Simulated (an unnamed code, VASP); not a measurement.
**One calculation of CuAu, two programs**

```
Cu Au
1.0
     2.68800    0.00000    0.00000
     0.00000    2.68800    0.00000
     0.00000    0.00000    3.67000
Cu Au
1 1
Direct
  0.50000 0.50000 0.50000
  0.00000 0.00000 0.00000
```

Change from the starting cell: strain -0.0400 x Voigt [1, 1, 0, 0, 0, 0], atoms carried along.

Alike in both runs: task single point; functional PBEsol; k mesh 18 × 18 × 14; occupations gaussian, width 0.15 eV; no spin polarisation.

|  | VASP | unnamed code |
| --- | --- | --- |
| version | VASP 6.6.1 | unnamed code |
| potentials or method | VASP PAW PBE potentials, release 64 (Cu, Au) | scalar-relativistic, plane waves, PAW |
| plane-wave cutoff (eV) | 520 | 420 |
| valence electrons in the cell | 22 | 38 |

VASP gave:

```
gap on the k mesh at the Fermi level (eV)                     : none
pressure (GPa)                                                : 15.1
traceless stress, the component that is largest in VASP (GPa) : -2.85
```

Task: Estimate the unnamed code's values.

Result: gap on the k mesh at the Fermi level (eV): none; pressure (GPa): 15.0; traceless stress, the component that is largest in VASP (GPa): -2.96.

VASP's potentials were made for PBE, not for PBEsol. A gap of «none» marks a metal or a gap that the smearing closes. With one functional, cell and mesh, what is left measures potentials, basis and numerics. VASP's potentials hold 22 valence electrons a cell and the unnamed code's 38, so a difference there can come from the potentials and not from the codes.

Spin-orbit coupling is off throughout.

Cost of the runs:

|  | VASP | unnamed code |
| --- | --- | --- |
| wall time | not given | 11 s |
| run on | 1 core | 1 thread |
| processor | AMD EPYC 9R14 (Zen 4) | Arm Neoverse V2 |
| launch command | `mpirun -np 1 vasp_std > vasp.out` | `dft run input.yaml --threads 1 --pin off --max-ram 2560MiB --backend cpu --events-out ev --progress --plain --runs-dir out` |

Each time is that of a single run on a shared host, so it is rough. A time includes anything else that the run computed. The unnamed code was a development build.
